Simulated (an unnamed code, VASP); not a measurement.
Two plane-wave programs on BaTiO3

```
Ba Ti O
1.0
     3.99980   -0.06000   -0.06000
    -0.06000    3.99980   -0.06000
    -0.06027   -0.06027    4.01800
Ba Ti O
1 1 3
Cartesian
  0.0000 0.0000 0.0000
  1.9398 1.9398 1.9490
  1.9699 1.9699 -0.0600
  1.9698 -0.0601 1.9790
  -0.0601 1.9698 1.9790
```

Change from the starting cell: equal xy, yz and zx shear strains of -3 %, PAW files.

Alike in both runs: task electric field gradients; functional PBE; k mesh 7 × 7 × 7; occupations fermi-dirac, width 0.03 eV; no spin polarisation.

```csv
,VASP,unnamed code
version,VASP 6.6.1,unnamed code
potentials or method,"VASP PAW PBE potentials, release 64 (Ba_sv, Ti_sv, O_h)","PAW with the unnamed code's default frozen-core files, scalar-relativistic"
plane-wave cutoff (eV),1000,420
valence electrons in the cell,40,40
```

```tsv
	VASP	unnamed code	unnamed code less VASP
gap on the k mesh at the Fermi level (eV)	1.61	1.63	+0.025
size of Vzz on the site where it differs most (V/Å²)	35.1	32.1	-3.01
```

The functional is the same, so the differences come from potentials, cutoffs and numerics.

Spin-orbit coupling is off throughout.

How long it took:

|  | VASP | unnamed code |
| --- | --- | --- |
| wall time | not given | 4 s |
| run on | 1 core | 2 threads |
| processor | Intel Xeon Platinum 8375C (Ice Lake) | Intel Xeon 6975P-C (Granite Rapids) |
| launch command | `mpirun -np 1 vasp_std > vasp.out` | `dft run input.yaml --threads 2 --pin off --max-ram 6144MiB --backend cpu --events-out ev --progress --plain --runs-dir out` |

Each run was timed once on a host shared with other jobs, which can slow it. A run may also have computed things that aren't shown. The unnamed code was a development build.
